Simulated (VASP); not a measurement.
## Si4W2F: single point with PBE

Si4W2F, a slab with vacuum:

```
Si W F
1.0
     3.22929    0.00000    0.00000
     0.00000    3.22929    0.00000
     0.00000    0.00000   23.43730
Si W F
4 2 1
Cartesian
  0.0000 0.0000 4.0000
  0.0000 0.0000 6.6029
  1.6146 1.6146 7.8757
  1.6146 1.6146 10.4373
  1.6146 1.6146 5.3015
  0.0000 0.0000 9.1662
  2.0183 2.0183 11.9173
```

* Program: VASP 6.6.1
* Task: single point
* Functional: PBE
* Potentials or basis: VASP PAW PBE potentials, release 64 (Si, W_sv, F)
* Cutoff: 520 eV
* k mesh: 8 × 8 × 1
* Occupations: gaussian, width 0.1 eV
* Spin: collinear spin
* Starting moments: [0.0, 0.0, 0.0, 0.0, 0.0, 0.0, 1.0] μB

* Largest force: 1.663 eV/Å
* Net moment: 0.00 μB per cell
* Valence electrons inside the program's atomic spheres: Si 1.61, 1.62, 1.63 (each value once); W 12.12, 12.16; F 6.14

Forces in eV/Å, atoms in the order of the input:
```
Si   0.001  0.001  0.439
Si   0.007  0.007 -0.539
Si   0.003  0.003 -0.268
Si  -0.148 -0.148 -1.097
W   -0.006 -0.006 -0.038
W    0.308  0.308 -0.143
F   -0.165 -0.165  1.646
```

Levels at points of the mesh, in eV from the Fermi level:
Spin up:
```csv
k point,band 22,band 23,band 24,band 25,band 26,band 27,band 28,band 29
"(0.00, 0.00, 0.00)",-1.99,-0.62,-0.57,0.70,0.73,0.92,0.96,1.04
"(0.50, 0.00, 0.00)",-2.44,-1.96,-1.20,-0.27,-0.22,-0.14,2.50,2.75
"(0.50, 0.50, 0.00)",-3.13,-2.12,-1.95,-1.94,-0.41,1.00,1.92,3.01
```
Spin down:
| k point | band 21 | band 22 | band 23 | band 24 | band 25 | band 26 | band 27 | band 28 | band 29 | band 30 |
| --- | --- | --- | --- | --- | --- | --- | --- | --- | --- | --- |
| (0.00, 0.00, 0.00) | -2.28 | -1.99 | -0.62 | -0.57 | 0.70 | 0.73 | 0.92 | 0.96 | 1.04 | 2.56 |
| (0.50, 0.00, 0.00) | -2.62 | -2.44 | -1.96 | -1.20 | -0.27 | -0.22 | -0.14 | 2.50 | 2.75 | 2.95 |
| (0.50, 0.50, 0.00) | -3.13 | -3.13 | -2.12 | -1.95 | -1.94 | -0.41 | 1.00 | 1.92 | 3.01 | 3.10 |

Wall time 27 min on 1 thread of Intel Xeon 8259CL, on a shared host, peak memory 0.59 GiB.

Caveat: spin-orbit coupling is left out, which moves the levels of the heavy elements.
